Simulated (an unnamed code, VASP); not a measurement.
BaHg in VASP and in the unnamed code

```
Ba Hg
1.0
     4.02325    0.00000    0.00000
     0.00000    4.02325    0.00000
     0.00000    0.00000    4.02325
Ba Hg
1 1
Direct
  0.00000 0.00000 0.00000
  0.50000 0.50000 0.50000
```

Alike in both runs: task single point; functional LDA; k mesh 8 × 8 × 8; occupations fermi-dirac, width 0.1 eV; no spin polarisation.

|  | VASP | unnamed code |
| --- | --- | --- |
| version | VASP 6.6.1 | unnamed code |
| potentials or method | VASP PAW LDA potentials, release 64 (Ba_sv, Hg), cutoff 500 eV | all-electron LAPW, scalar-relativistic |

The unnamed code gave:

| Property | Result |
| --- | --- |
| pressure (GPa) | 0.0 |

Q: Which values does VASP return?

A: Pressure (GPa): 0.5.

LDA's correlation is that of Perdew and Zunger in VASP and of Perdew and Wang (1992) in the unnamed code. The unnamed code ran all-electron here, and VASP with PAW potentials. The unnamed code's warnings: optics on partly filled bands.

Neither program's run includes spin-orbit coupling.

Time and hardware:

- unnamed code: 211 s of wall time on 1 thread of an Arm Neoverse V1, started by `dft run input.yaml --threads 1 --pin off --max-ram 3072MiB --backend cpu --events-out ev --progress --plain --runs-dir out`.

Each time is that of a single run on a shared host, so it is rough. A run may also have computed things that aren't shown. The unnamed code was a development build.
